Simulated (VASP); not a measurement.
# MgSe (F-43m) in VASP: notebook

MgSe is run at these levels: PBEsol; tasks: single point.

Program: VASP 6.6.1. These are calculated values, not measurements. Logs are shortened: lines on timing, memory, paths and dates and some standing lists are left out, and cuts for length are marked.

### 1 The cell of the first run

Symmetry: F-43m, No. 216, cubic system. Conventional cell: a = 5.878 Å, b = 5.878 Å, c = 5.878 Å, α = 90.00°, β = 90.00°, γ = 90.00°. Mg (site symmetry -43m) has 4 Se at 2.55 Å within 3.4 Å. Se (site symmetry -43m) has 4 Mg at 2.55 Å within 3.4 Å.

### 2 Single point, PBEsol

Input file INCAR:

```
SYSTEM = MgSe
PREC = Accurate
ENCUT = 600
EDIFF = 1E-6
ISMEAR = 0
SIGMA = 0.01
LREAL = .False.
LASPH = .True.
NELM = 120
ALGO = Normal
ISIF = 2
LWAVE = .False.
LCHARG = .False.
GGA = PS
NBANDS = 11
GGA_COMPAT = .False.
```

Input file KPOINTS:

```
regular mesh
0
Gamma
  4 4 4
  0 0 0
```

Input file POSCAR:

```
MgSe
1.0
    0.0000000000      2.9388459886      2.9388459886
    2.9388459886      0.0000000000      2.9388459886
    2.9388459886      2.9388459886      0.0000000000
Mg Se
1 1
Direct
    0.0000000000      0.0000000000      0.0000000000
    0.2500000000      0.2500000000      0.2500000000
```

Potentials or basis: VASP PAW PBE potentials, release 64 (Mg, Se).

On the command line:

```sh
> cat potpaw_PBE.64/Mg/POTCAR potpaw_PBE.64/Se/POTCAR > POTCAR
> mpirun -np 1 vasp_std > vasp.out
```

OUTCAR:

```text
SYSTEM = MgSe
   PREC = Accurate
   ENCUT = 600
   EDIFF = 1E-6
   ISMEAR = 0
   LREAL = .False.
   LASPH = .True.
   NELM = 120
   ISIF = 2
   GGA = PS

 ion  position               nearest neighbor table
   1  0.000  0.000  0.000-   2 2.55   2 2.55   2 2.55   2 2.55
   2  0.250  0.250  0.250-   1 2.55   1 2.55   1 2.55   1 2.55

  LATTYP: Found a face centered cubic cell.
 ALAT       =     5.8776919772

  Lattice vectors:

 A1 = (   0.0000000000,   2.9388459886,   2.9388459886)
 A2 = (   2.9388459886,   0.0000000000,   2.9388459886)
 A3 = (   2.9388459886,   2.9388459886,   0.0000000000)

Analysis of symmetry for initial positions (statically):
=====================================================================
 Subroutine PRICEL returns:
 Original cell was already a primitive cell.

 Routine SETGRP: Setting up the symmetry group for a
 face centered cubic supercell.

 Subroutine GETGRP returns: Found 24 space group operations
 (whereof 24 operations were pure point group operations)
 out of a pool of 48 trial point group operations.

The static configuration has the point symmetry T_d .

Analysis of symmetry for dynamics (positions and initial velocities):
=====================================================================
 Subroutine PRICEL returns:
 Original cell was already a primitive cell.

 Routine SETGRP: Setting up the symmetry group for a
 face centered cubic supercell.

 Subroutine GETGRP returns: Found 24 space group operations
 (whereof 24 operations were pure point group operations)
 out of a pool of 48 trial point group operations.

The dynamic configuration has the point symmetry T_d .

 Subroutine INISYM returns: Found 24 space group operations
 (whereof 24 operations are pure point group operations),
 and found     1 'primitive' translations

----------------------------------------------------------------------------------------

                                     Primitive cell

  volume of cell :      50.7645

  direct lattice vectors                    reciprocal lattice vectors
     0.000000000  2.938845989  2.938845989    -0.170134809  0.170134809  0.170134809
     2.938845989  0.000000000  2.938845989     0.170134809 -0.170134809  0.170134809
     2.938845989  2.938845989  0.000000000     0.170134809  0.170134809 -0.170134809

  length of vectors
     4.156155855  4.156155855  4.156155855     0.294682133  0.294682133  0.294682133

  position of ions in fractional coordinates (direct lattice)
     0.000000000  0.000000000  0.000000000
     0.250000000  0.250000000  0.250000000

  ion indices of the primitive-cell ions
   primitive index   ion index
                 1           1
                 2           2

----------------------------------------------------------------------------------------

 KPOINTS: regular mesh

Automatic generation of k-mesh.
 Grid dimensions read from file:
 generate k-points for:    4    4    4

 Generating k-lattice:

  Cartesian coordinates                     Fractional coordinates (reciprocal lattice)
    -0.042533702  0.042533702  0.042533702     0.250000000  0.000000000  0.000000000
     0.042533702 -0.042533702  0.042533702     0.000000000  0.250000000  0.000000000
     0.042533702  0.042533702 -0.042533702     0.000000000  0.000000000  0.250000000

  Length of vectors
     0.073670533  0.073670533  0.073670533

  Shift w.r.t. Gamma in fractional coordinates (k-lattice)
     0.000000000  0.000000000  0.000000000

 Subroutine IBZKPT returns following result:
 ===========================================

 Found      8 irreducible k-points:

 Following reciprocal coordinates:
            Coordinates               Weight
  0.000000  0.000000  0.000000      1.000000
  0.250000  0.000000  0.000000      8.000000
  0.500000  0.000000  0.000000      4.000000
  0.250000  0.250000  0.000000      6.000000
  0.500000  0.250000  0.000000     24.000000
 -0.250000  0.250000  0.000000     12.000000
  0.500000  0.500000  0.000000      3.000000
 -0.250000  0.500000  0.250000      6.000000
   k-points           NKPTS =      8   k-points in BZ     NKDIM =      8   number of bands    NBANDS=     11
   number of dos      NEDOS =    301   number of ions     NIONS =      2
   total plane-waves  NPLWV =  46656
   dimension x,y,z NGX =    36 NGY =   36 NGZ =   36
   dimension x,y,z NGXF=    72 NGYF=   72 NGZF=   72
   ions per type =               1   1
   NGX,Y,Z   is equivalent  to a cutoff of  14.40, 14.40, 14.40 a.u.
   NGXF,Y,Z  is equivalent  to a cutoff of  28.80, 28.80, 28.80 a.u.
 SYSTEM =  MgSe
   PREC   = accura    normal or accurate (medium, high low for compatibility)
   ISTART =      0    job   : 0-new  1-cont  2-samecut
   ICHARG =      2    charge: 1-file 2-atom 10-const
   ISPIN  =      1    spin polarized calculation?
   LNONCOLLINEAR =      F non collinear calculations
   LSORBIT =      F    spin-orbit coupling
   LASPH  =      T    aspherical Exc in radial PAW
   ENCUT  =  600.0 eV  44.10 Ry    6.64 a.u.   8.30  8.30  8.30*2*pi/ulx,y,z
   NELM   =    120;   NELMIN=  2; NELMDL= -5     # of ELM steps
   EDIFF  = 0.1E-05   stopping-criterion for ELM
   LREAL  =      F    real-space projection
   EDIFFG = 0.1E-04   stopping-criterion for IOM
   NSW    =      0    number of steps for IOM
   IBRION =     -1    ionic relax: 0-MD 1-quasi-New 2-CG
   NFREE  =      0    steps in history (QN), initial steepest desc. (CG)
   ISIF   =      2    stress and relaxation
   ISYM   =      2    0-nonsym 1-usesym 2-fastsym
   POTIM  = 0.5000    time-step for ionic-motion
   TEBEG  =    0.0;   TEEND  =   0.0 temperature during run
   PSTRESS=    0.0 pullay stress
   NELECT =       8.0000    total number of electrons
   NUPDOWN=      -1.0000    fix difference up-down
   EMIN   =  10.00;   EMAX   =-10.00  energy-range for DOS
   EFERMI =   0.00;   METHOD = LEGACY
   ISMEAR =     0;   SIGMA  =   0.01  broadening in eV -4-tet -1-fermi 0-gaus
   EFERMI_NEDOS =   21; number of points for ismear=-14 and -15
   IALGO  =     38    algorithm
   IMIX   =      4    mixing-type and parameters
     AMIX     =   0.40;   BMIX     =  1.00
     AMIX_MAG =   1.60;   BMIX_MAG =  1.00
  volume/ion in A,a.u.               =      25.38       171.29
  Fermi-wavevector in a.u.,A,eV,Ry     =   0.884270  1.671027 10.638839  0.781933
  Thomas-Fermi vector in A             =   2.005147
   LORBIT       =      0    0 simple, 1 ext, 2 COOP (PROOUT), +10 PAW based schemes
   GGA     = PS    functional components
   LHFCALC =     F    Hartree Fock is set to
   AEXX    =    0.0000 exact exchange contribution
   IVDW    =     0    specifies the selected vdW correction
   LEPSILON=     F    determine dielectric tensor
   LRPA    =     F    only Hartree local field effects (RPA)
 non-spin polarized calculation
 Gauss-broadening in eV      SIGMA  =   0.01
  energy-cutoff  :      600.00
  volume of cell :       50.76
 maximum number of plane-waves:      1708
 NGX is ok and might be reduce to    36
   NGX = 17   NGY = 17   NGZ = 17

 number of electron       8.0000000 magnetization

 Free energy of the ion-electron system (eV)
  ---------------------------------------------------
  ext. energy  EPLUGINS =         0.00000000
  ---------------------------------------------------
  free energy    TOTEN  =        -7.97410361 eV

  energy without entropy =       -7.97410361  energy(sigma->0) =       -7.97410361

 E-fermi :   0.8560     XC(G=0):  -8.4811

 val. band max:        0.8063094403   @ k =   0.0000   0.0000   0.0000
 cond. band min:       3.4498678868   @ k =   0.0000   0.0000   0.0000
 fundamental gap:      2.6435584465
 Fermi energy:         0.8559600764

 k-point     1 :       0.0000    0.0000    0.0000
  band No.  band energies     occupation
      1     -10.9302      2.00000
      2       0.8063      2.00000
      3       0.8063      2.00000
      4       0.8063      2.00000
      5       3.4499      0.00000
      6       7.9393      0.00000
      7       7.9393      0.00000
      8       7.9393      0.00000
      9      11.1294      0.00000
     10      11.1294      0.00000
     11      12.5687      0.00000

 k-point     2 :       0.2500    0.0000    0.0000
  band No.  band energies     occupation
      1     -10.6470      2.00000
      2      -1.2704      2.00000
      3       0.6012      2.00000
      4       0.6012      2.00000
      5       5.0131      0.00000
      6       8.0183      0.00000
      7       8.1864      0.00000
      8       8.1864      0.00000
      9      10.5432      0.00000
     10      10.5432      0.00000
     11      11.6340      0.00000

 k-point     3 :       0.5000    0.0000    0.0000
  band No.  band energies     occupation
      1     -10.3187      2.00000
      2      -2.5714      2.00000
      3       0.4234      2.00000
      4       0.4234      2.00000
      5       5.0375      0.00000
      6       7.6983      0.00000
      7       7.6983      0.00000
      8       8.9433      0.00000
      9      12.4806      0.00000
     10      13.7077      0.00000
     11      13.7077      0.00000

 k-point     4 :       0.2500    0.2500    0.0000
  band No.  band energies     occupation
      1     -10.5534      2.00000
      2      -1.1687      2.00000
      3       0.1505      2.00000
      4       0.1505      2.00000
      5       5.3538      0.00000
      6       6.4749      0.00000
      7       8.5606      0.00000
      8       9.5803      0.00000
      9       9.5803      0.00000
     10      12.1572      0.00000
     11      15.0734      0.00000

 k-point     5 :       0.5000    0.2500    0.0000
  band No.  band energies     occupation
      1     -10.2241      2.00000
      2      -2.0936      2.00000
      3      -0.6839      2.00000
      4      -0.0106      2.00000
      5       5.3207      0.00000
      6       7.2199      0.00000
      7       8.6258      0.00000
      8       9.4213      0.00000
      9      11.6580      0.00000
     10      13.6411      0.00000
     11      14.7447      0.00000

 k-point     6 :      -0.2500    0.2500    0.0000
  band No.  band energies     occupation
      1     -10.3331      2.00000
      2      -1.8648      2.00000
      3      -0.7650      2.00000
      4       0.3992      2.00000
      5       6.3352      0.00000
      6       7.1469      0.00000
      7       8.2362      0.00000
      8       8.7831      0.00000
      9      10.0811      0.00000
     10      12.8462      0.00000
     11      14.2299      0.00000

 k-point     7 :       0.5000    0.5000    0.0000
  band No.  band energies     occupation
      1     -10.1191      2.00000
      2      -2.2680      2.00000
      3      -0.3647      2.00000
      4      -0.3647      2.00000
      5       4.0473      0.00000
      6       5.6495      0.00000
      7      11.7244      0.00000
      8      12.2203      0.00000
      9      12.2203      0.00000
     10      14.5672      0.00000
     11      14.5672      0.00000

 k-point     8 :      -0.2500    0.5000    0.2500
  band No.  band energies     occupation
      1     -10.1121      2.00000
      2      -1.7672      2.00000
      3      -1.2018      2.00000
      4      -0.6906      2.00000
      5       5.8910      0.00000
      6       8.1158      0.00000
      7       8.3625      0.00000
      8       8.4466      0.00000
      9      12.4883      0.00000
     10      13.7347      0.00000
     11      14.5226      0.00000

------------------------ aborting loop because EDIFF is reached ----------------------------------------

  FORCE on cell =-STRESS in cart. coord.  units (eV):
  Direction    XX          YY          ZZ          XY          YZ          ZX
  --------------------------------------------------------------------------------------
  -------------------------------------------------------------------------------------
  Total        0.5284846      0.5284846      0.5284846     -0.0000000      0.0000000     -0.0000000
  in kB       16.6794776     16.6794776     16.6794776     -0.0000000      0.0000000     -0.0000000
  external PRESSURE =      16.6794776 kB  Pullay stress =       0.0000000 kB

 VOLUME and BASIS-vectors are now :
 -----------------------------------------------------------------------------
  energy-cutoff  :      600.00
  volume of cell :       50.76
      direct lattice vectors                 reciprocal lattice vectors
     0.000000000  2.938845989  2.938845989    -0.170134809  0.170134809  0.170134809
     2.938845989  0.000000000  2.938845989     0.170134809 -0.170134809  0.170134809
     2.938845989  2.938845989  0.000000000     0.170134809  0.170134809 -0.170134809

 POSITION                                       TOTAL-FORCE (eV/Angst)
 -----------------------------------------------------------------------------------
      0.00000      0.00000      0.00000         0.000000     -0.000000     -0.000000
      1.46942      1.46942      1.46942        -0.000000      0.000000      0.000000
 -----------------------------------------------------------------------------------
    total drift:                                0.000000      0.000000      0.000000

  FREE ENERGIE OF THE ION-ELECTRON SYSTEM (eV)
  ---------------------------------------------------
  free  energy   TOTEN  =        -7.9741036134 eV

  energy  without entropy=       -7.9741036134  energy(sigma->0) =       -7.97410361
```

Wall time 7 s (1 thread of Intel Xeon Platinum 8488C (Sapphire Rapids), shared host); peak memory 0.19 GiB.

Results:

| Quantity | Value |
| --- | --- |
| Free energy | -7.9741 eV |
| Pressure | 1.7 GPa |
| Band gap on the k mesh | 2.64 eV |

Caveat: the k points lie up to 0.46 Å⁻¹ apart; the PAW data sets were made with another functional, which shifts forces and pressure a little.

### 3 Single point, PBEsol

Input file INCAR:

```
ALGO = Normal ; EDIFF = 1E-6
ENCUT = 600 ; GGA = PS
GGA_COMPAT = F ; ISIF = 2
ISMEAR = 0 ; LASPH = T
LCHARG = F ; LREAL = F
LWAVE = F ; NBANDS = 11
NELM = 120 ; PREC = Accurate
SIGMA = 0.01
```

Input file KPOINTS:

```
k-points
0
Gamma
  4 4 4
```

POSCAR is that of step 2.

Potentials or basis: VASP PAW PBE potentials, release 64 (Mg, Se).

On the command line:

```sh
> cat potpaw_PBE.64/Mg/POTCAR potpaw_PBE.64/Se/POTCAR > POTCAR
> mpirun -np 1 vasp_std > vasp.out
```

OUTCAR:

```text
EDIFF = 1E-6
   ENCUT = 600
   GGA = PS
   ISIF = 2
   ISMEAR = 0
   LASPH = T
   LREAL = F
   NELM = 120
   PREC = Accurate

 ion  position               nearest neighbor table
   1  0.000  0.000  0.000-   2 2.55   2 2.55   2 2.55   2 2.55
   2  0.250  0.250  0.250-   1 2.55   1 2.55   1 2.55   1 2.55

  LATTYP: Found a face centered cubic cell.
 ALAT       =     5.8776919772

  Lattice vectors:

 A1 = (   0.0000000000,   2.9388459886,   2.9388459886)
 A2 = (   2.9388459886,   0.0000000000,   2.9388459886)
 A3 = (   2.9388459886,   2.9388459886,   0.0000000000)

Analysis of symmetry for initial positions (statically):
=====================================================================
 Subroutine PRICEL returns:
 Original cell was already a primitive cell.

 Routine SETGRP: Setting up the symmetry group for a
 face centered cubic supercell.

 Subroutine GETGRP returns: Found 24 space group operations
 (whereof 24 operations were pure point group operations)
 out of a pool of 48 trial point group operations.

The static configuration has the point symmetry T_d .

Analysis of symmetry for dynamics (positions and initial velocities):
[... 155 lines left out ...]
      4       0.8063      2.00000
      5       3.4499      0.00000
      6       7.9393      0.00000
      7       7.9393      0.00000
      8       7.9393      0.00000
      9      11.1294      0.00000
     10      11.1294      0.00000
     11      12.5687      0.00000
[... 85 lines left out ...]
 k-point     8 :      -0.2500    0.5000    0.2500
  band No.  band energies     occupation
      1     -10.1121      2.00000
      2      -1.7672      2.00000
      3      -1.2018      2.00000
      4      -0.6906      2.00000
      5       5.8910      0.00000
      6       8.1158      0.00000
      7       8.3625      0.00000
      8       8.4466      0.00000
      9      12.4883      0.00000
     10      13.7347      0.00000
     11      14.5226      0.00000

------------------------ aborting loop because EDIFF is reached ----------------------------------------

  FORCE on cell =-STRESS in cart. coord.  units (eV):
  Direction    XX          YY          ZZ          XY          YZ          ZX
  --------------------------------------------------------------------------------------
  -------------------------------------------------------------------------------------
  Total        0.5284846      0.5284846      0.5284846     -0.0000000      0.0000000     -0.0000000
  in kB       16.6794776     16.6794776     16.6794776     -0.0000000      0.0000000     -0.0000000
  external PRESSURE =      16.6794776 kB  Pullay stress =       0.0000000 kB

 VOLUME and BASIS-vectors are now :
 -----------------------------------------------------------------------------
  energy-cutoff  :      600.00
  volume of cell :       50.76
      direct lattice vectors                 reciprocal lattice vectors
     0.000000000  2.938845989  2.938845989    -0.170134809  0.170134809  0.170134809
     2.938845989  0.000000000  2.938845989     0.170134809 -0.170134809  0.170134809
     2.938845989  2.938845989  0.000000000     0.170134809  0.170134809 -0.170134809

 POSITION                                       TOTAL-FORCE (eV/Angst)
 -----------------------------------------------------------------------------------
      0.00000      0.00000      0.00000         0.000000     -0.000000     -0.000000
      1.46942      1.46942      1.46942        -0.000000      0.000000      0.000000
 -----------------------------------------------------------------------------------
    total drift:                                0.000000      0.000000      0.000000

  FREE ENERGIE OF THE ION-ELECTRON SYSTEM (eV)
  ---------------------------------------------------
  free  energy   TOTEN  =        -7.9741036134 eV

  energy  without entropy=       -7.9741036134  energy(sigma->0) =       -7.97410361
```

Wall time 7.1 s (1 thread of Intel Xeon Platinum 8488C (Sapphire Rapids), shared host); peak memory 0.2 GiB.

Results:

```
Free energy            : -7.9741 eV
Pressure               : 1.7 GPa
Band gap on the k mesh : 2.64 eV
```

Levels at points of the mesh, in eV from the valence-band top:
```csv
k point,band 2,band 3,band 4,band 5,band 6,band 7
"(0.00, 0.00, 0.00)",0.00,0.00,0.00,2.64,7.13,7.13
"(0.50, 0.00, 0.00)",-3.38,-0.38,-0.38,4.23,6.89,6.89
"(0.50, 0.50, 0.00)",-3.07,-1.17,-1.17,3.24,4.84,10.92
```

Caveat: the k points lie up to 0.46 Å⁻¹ apart; the PAW data sets were made with another functional, which shifts forces and pressure a little.
